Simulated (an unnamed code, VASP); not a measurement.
Hg3Pt: VASP beside the unnamed code

```
Hg Pt
1.0
    -2.10218    2.10218    4.63253
     2.10218   -2.10218    4.63253
     2.10218    2.10218   -4.63253
Hg Pt
3 1
Direct
  0.75000 0.25000 0.50000
  0.25000 0.75000 0.50000
  0.50000 0.50000 0.00000
  0.00000 0.00000 0.00000
```

Alike in both runs: task single point; functional PBE; k mesh 6 × 6 × 6; occupations gaussian, width 0.1 eV; no spin polarisation.

|  | VASP | unnamed code |
| --- | --- | --- |
| version | VASP 6.6.1 | unnamed code |
| potentials or method | VASP PAW PBE potentials, release 64 (Hg, Pt) | scalar-relativistic, plane waves, PAW |
| plane-wave cutoff (eV) | 520 | 420 |
| valence electrons in the cell | 46 | 78 |

VASP gave:

| Item | Value |
| --- | --- |
| gap on the k mesh at the Fermi level (eV) | none |
| pressure (GPa) | -0.1 |
| traceless stress, the component that is largest in VASP (GPa) | -1.30 |

Problem. Which values does the unnamed code return?

Solution. gap on the k mesh at the Fermi level (eV): none; pressure (GPa): -0.7; traceless stress, the component that is largest in VASP (GPa): -1.22.

A gap of «none» marks a metal or a gap that the smearing closes. VASP's potentials hold 46 valence electrons a cell and the unnamed code's 78, so a difference there can come from the potentials and not from the codes.

Neither program's run includes spin-orbit coupling.

Run times:

- unnamed code: 11 s of wall time on 1 thread (processor not recorded), started by `dft run input.yaml --threads 1 --pin off --max-ram 1331MiB --backend cpu --events-out ev --progress --plain --runs-dir out`.

Each run was timed once on a shared host, so it is rough. A time includes anything else that the run computed. The unnamed code was a development build.
